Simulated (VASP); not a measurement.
# SiC (F-43m) in VASP: vibrations by perturbation theory with PBE

Aim: the vibrations by perturbation theory of SiC with PBE.

Everything below comes from runs of VASP 6.6.1. Logs are shortened: lines on timing, memory, paths and dates and some standing lists are left out, and cuts for length are marked.

**1. The cell of the first run**

It takes space group F-43m (No. 216, cubic). The conventional cell has a = 4.380 Å, b = 4.380 Å, c = 4.380 Å, α = 90.00°, β = 90.00°, γ = 90.00°. Within 2.5 Å of Si (site symmetry -43m) lie 4 C at 1.90 Å. Within 2.5 Å of C (site symmetry -43m) lie 4 Si at 1.90 Å.

**2. Vibrations by perturbation theory, PBE**

INCAR reads:

```
SYSTEM = SiC
ALGO     = Normal         ! electronic algorithm
EDIFF    = 1E-8           ! SCF threshold, eV
ENCUT    = 600            ! plane-wave cutoff, eV
GGA      = PE             ! functional
GGA_COMPAT= .FALSE.      
IBRION   = 8              ! ionic algorithm
ISIF     = 2              ! what is computed and relaxed
ISMEAR   = 0              ! smearing method
LASPH    = .TRUE.         ! aspherical terms in the spheres
LCHARG   = .FALSE.        ! write CHGCAR
LEPSILON = .TRUE.         ! dielectric tensor by DFPT
LREAL    = .FALSE.        ! projectors in reciprocal space
LWAVE    = .FALSE.        ! write WAVECAR
NBANDS   = 11             ! bands
NELM     = 120            ! most SCF steps
NSW      = 1              ! ionic steps
PREC     = Accurate       ! precision mode
SIGMA    = 0.01           ! smearing width, eV
```

KPOINTS reads:

```
k-points
0
G
  8 8 8
  0 0 0
```

POSCAR reads:

```
SiC
1.0
    0.0000000000      2.1898707942      2.1898707942
    2.1898707942      0.0000000000      2.1898707942
    2.1898707942      2.1898707942      0.0000000000
Si C
1 1
Direct
    0.0000000000      0.0000000000      0.0000000000
    0.2500000000      0.2500000000      0.2500000000
```

Potentials or basis: VASP PAW PBE potentials, release 64 (Si, C).

Command:

```
cat potpaw_PBE.64/Si/POTCAR potpaw_PBE.64/C/POTCAR > POTCAR
mpirun -np 1 vasp_std > vasp.out
```

OUTCAR:

```text
SYSTEM = SiC
   EDIFF = 1E-8
   ENCUT = 600
   GGA = PE
   IBRION = 8
   ISIF = 2
   ISMEAR = 0
   LASPH = .TRUE.
   LEPSILON = .TRUE.
   LREAL = .FALSE.
   NELM = 120
   NSW = 1
   PREC = Accurate

 ion  position               nearest neighbor table
   1  0.000  0.000  0.000-   2 1.90   2 1.90   2 1.90   2 1.90
   2  0.250  0.250  0.250-   1 1.90   1 1.90   1 1.90   1 1.90

  LATTYP: Found a face centered cubic cell.
 ALAT       =     4.3797415884

  Lattice vectors:

 A1 = (   0.0000000000,   2.1898707942,   2.1898707942)
 A2 = (   2.1898707942,   0.0000000000,   2.1898707942)
 A3 = (   2.1898707942,   2.1898707942,   0.0000000000)

Analysis of symmetry for initial positions (statically):
=====================================================================
 Subroutine PRICEL returns:
 Original cell was already a primitive cell.

 Routine SETGRP: Setting up the symmetry group for a
 face centered cubic supercell.

 Subroutine GETGRP returns: Found 24 space group operations
 (whereof 24 operations were pure point group operations)
 out of a pool of 48 trial point group operations.

The static configuration has the point symmetry T_d .

Analysis of symmetry for dynamics (positions and initial velocities):
=====================================================================
 Subroutine PRICEL returns:
 Original cell was already a primitive cell.

 Routine SETGRP: Setting up the symmetry group for a
 face centered cubic supercell.

 Subroutine GETGRP returns: Found 24 space group operations
 (whereof 24 operations were pure point group operations)
 out of a pool of 48 trial point group operations.

The dynamic configuration has the point symmetry T_d .

 Subroutine INISYM returns: Found 24 space group operations
 (whereof 24 operations are pure point group operations),
 and found     1 'primitive' translations

----------------------------------------------------------------------------------------

                                     Primitive cell

  volume of cell :      21.0032

  direct lattice vectors                    reciprocal lattice vectors
     0.000000000  2.189870794  2.189870794    -0.228323973  0.228323973  0.228323973
     2.189870794  0.000000000  2.189870794     0.228323973 -0.228323973  0.228323973
     2.189870794  2.189870794  0.000000000     0.228323973  0.228323973 -0.228323973

  length of vectors
     3.096944977  3.096944977  3.096944977     0.395468722  0.395468722  0.395468722

  position of ions in fractional coordinates (direct lattice)
     0.000000000  0.000000000  0.000000000
     0.250000000  0.250000000  0.250000000

  ion indices of the primitive-cell ions
   primitive index   ion index
                 1           1
                 2           2

----------------------------------------------------------------------------------------

 KPOINTS: k-points

Automatic generation of k-mesh.
 Grid dimensions read from file:
 generate k-points for:    8    8    8

 Generating k-lattice:

  Cartesian coordinates                     Fractional coordinates (reciprocal lattice)
[... 486 lines left out ...]
  ---------------------------------------------------
  ---------------------------------------------------
  free energy    TOTEN  =        -0.38490337 eV

  energy without entropy =       -0.38490337

------------------------ aborting loop because EDIFF is reached ----------------------------------------

--------------------------------------- Ionic step        2  -------------------------------------------

------------------------ aborting loop because EDIFF is reached ----------------------------------------

--------------------------------------- Ionic step        3  -------------------------------------------

------------------------ aborting loop because EDIFF is reached ----------------------------------------

 PIEZOELECTRIC TENSOR FIELD DIRECTION 3  (e Angst)
 -----------------------------------------------------------------------------
    -0.00049 -1.29341  0.00000           ( -0.00000 -0.05499  0.00000)
    -1.29341 -0.00049  0.00000           ( -0.05499 -0.00000  0.00000)
     0.00000  0.00000  0.00053           (  0.00000  0.00000 -0.00000)

 PIEZOELECTRIC TENSOR FIELD DIRECTION 3  (C/m^2)
 -----------------------------------------------------------------------------
    -0.00037 -0.98664  0.00000
    -0.98664 -0.00037  0.00000
     0.00000  0.00000  0.00040

--------------------------------------- Ionic step        4  -------------------------------------------

------------------------ aborting loop because EDIFF is reached ----------------------------------------

[... ionic steps 5 to 6 ...]

--------------------------------------- Ionic step        7  -------------------------------------------

 Free energy of the ion-electron system (eV)
  ---------------------------------------------------
  ---------------------------------------------------
  free energy    TOTEN  =        -0.12469032 eV

  energy without entropy =       -0.12469032

------------------------ aborting loop because EDIFF is reached ----------------------------------------

 INTERNAL STRAIN TENSOR  FOR ION    2  DIRECTION 1   (eV/Angst):
 -----------------------------------------------------------------------------
    -0.01089  0.00000  0.00000
     0.00000  0.00483 -7.48699
     0.00000 -7.48699  0.00483

 MACROSCOPIC STATIC DIELECTRIC TENSOR (including local field effects in DFT)
 ------------------------------------------------------
           7.150853    -0.000000     0.000000
           0.000000     7.150853    -0.000000
          -0.000000    -0.000000     7.150853
 ------------------------------------------------------

 PIEZOELECTRIC TENSOR (including local field effects)  for field in x, y, z        (e  Angst)
          XX          YY          ZZ          XY          YZ          ZX
  --------------------------------------------------------------------------------
  x     0.00000     0.00000    -0.00000     0.00000    -1.28987     0.00000
  y     0.00000    -0.00000    -0.00000     0.00000     0.00000    -1.28987
  z    -0.00000     0.00000     0.00000    -1.28987     0.00000     0.00000

 PIEZOELECTRIC TENSOR (including local field effects)  for field in x, y, z        (C/m^2)
          XX          YY          ZZ          XY          YZ          ZX
  --------------------------------------------------------------------------------
  x     0.00000     0.00000    -0.00000     0.00000    -0.98395     0.00000
  y     0.00000    -0.00000    -0.00000     0.00000     0.00000    -0.98395
  z    -0.00000     0.00000     0.00000    -0.98395     0.00000     0.00000

 BORN EFFECTIVE CHARGES (including local field effects) (in |e|, cummulative output)
 ---------------------------------------------------------------------------------
 ion    1
    1     2.69059     0.00000     0.00000
    2     0.00000     2.69059     0.00000
    3    -0.00000     0.00000     2.69059
 ion    2
    1    -2.69059     0.00000    -0.00000
    2    -0.00000    -2.69059    -0.00000
    3     0.00000     0.00000    -2.69059

 INTERNAL STRAIN TENSOR FOR ION    2 for displacements in x,y,z  (eV/Angst):
          X           Y           Z          XY          YZ          ZX
  --------------------------------------------------------------------------------
  x     0.00000     0.00000     0.00000     0.00000    -7.48699     0.00000
  y     0.00000     0.00000     0.00000     0.00000     0.00000    -7.48699
  z     0.00000     0.00000     0.00000    -7.48699     0.00000     0.00000

 SECOND DERIVATIVES (NOT SYMMETRIZED)
 ------------------------------------
               1X          1Y          1Z          2X          2Y          2Z
  1X   -18.572092    0.000000    0.000000   18.572092    0.000000    0.000000
  1Y     0.000000  -18.572092    0.000000    0.000000   18.572092    0.000000
  1Z     0.000000    0.000000  -18.572092    0.000000    0.000000   18.572092
  2X    18.572621    0.000000    0.000000  -18.572621    0.000000    0.000000
  2Y     0.000000   18.572621    0.000000    0.000000  -18.572621    0.000000
  2Z     0.000000    0.000000   18.572621    0.000000    0.000000  -18.572621

 Eigenvectors and eigenvalues of the dynamical matrix
 ----------------------------------------------------

   1 f  =   23.227860 THz   145.944947 2PiTHz  774.798003 cm-1    96.062666 meV
             X         Y         Z           dx          dy          dz
      0.000000  0.000000  0.000000    -0.501468   -0.219272    0.000000
      1.094935  1.094935  1.094935     0.766826    0.335302    0.000000
[... 21 lines left out ...]
   6 f/i=    0.000152 THz     0.000952 2PiTHz    0.005056 cm-1     0.000627 meV
             X         Y         Z           dx          dy          dz
      0.000000  0.000000  0.000000    -0.181366    0.817041    0.000000
      1.094935  1.094935  1.094935    -0.118604    0.534306    0.000000

--------------------------------------------------------------------------------------------------------

 MACROSCOPIC STATIC DIELECTRIC TENSOR IONIC CONTRIBUTION
 ------------------------------------------------------
           3.358212     0.000000     0.000000
           0.000000     3.358212    -0.000000
           0.000000     0.000000     3.358212
 ------------------------------------------------------

 ELASTIC MODULI CONTR FROM IONIC RELAXATION (kBar)
 Direction    XX          YY          ZZ          XY          YZ          ZX
 --------------------------------------------------------------------------------
 XX          -0.0000     -0.0000     -0.0000     -0.0000     -0.0000     -0.0000
 YY          -0.0000     -0.0000     -0.0000     -0.0000     -0.0000      0.0000
 ZZ          -0.0000     -0.0000     -0.0000     -0.0000     -0.0000     -0.0000
 XY          -0.0000     -0.0000     -0.0000   -208.2857     -0.0000     -0.0000
 YZ          -0.0000     -0.0000     -0.0000     -0.0000   -208.2857     -0.0000
 ZX          -0.0000      0.0000     -0.0000     -0.0000     -0.0000   -208.2857
 --------------------------------------------------------------------------------

 PIEZOELECTRIC TENSOR IONIC CONTR  for field in x, y, z        (C/m^2)
          XX          YY          ZZ          XY          YZ          ZX
  --------------------------------------------------------------------------------
  x     0.00000     0.00000     0.00000     0.00000     0.78697     0.00000
  y     0.00000    -0.00000     0.00000     0.00000     0.00000     0.78697
  z     0.00000     0.00000     0.00000     0.78697     0.00000    -0.00000
```

Wall time 4.8 min (1 thread of Intel Xeon (Emerald Rapids), shared host); peak memory 0.22 GiB.

Results:

```yaml
Electronic_dielectric_tensor_diagonal: 7.15
Born_charges_mean_of_the_diagonal: Si +2.69; C -2.69 e
Highest_phonon_frequency_at_Γ_LO-TO_splitting_left_out: 775 cm⁻¹
```

Phonon frequencies in cm⁻¹ (negative: imaginary):
```tsv
q point	frequencies
(0.000, 0.000, 0.000)	0 0 0 775 775 775
```

Electronic dielectric tensor:
```
7.15 0.00 0.00
0.00 7.15 0.00
0.00 0.00 7.15
```

Born effective charge tensors (e):
atom 1, Si
```
2.69 0.00 0.00
0.00 2.69 0.00
0.00 0.00 2.69
```
atom 2, C
```
-2.69  0.00  0.00
 0.00 -2.69  0.00
 0.00  0.00 -2.69
```
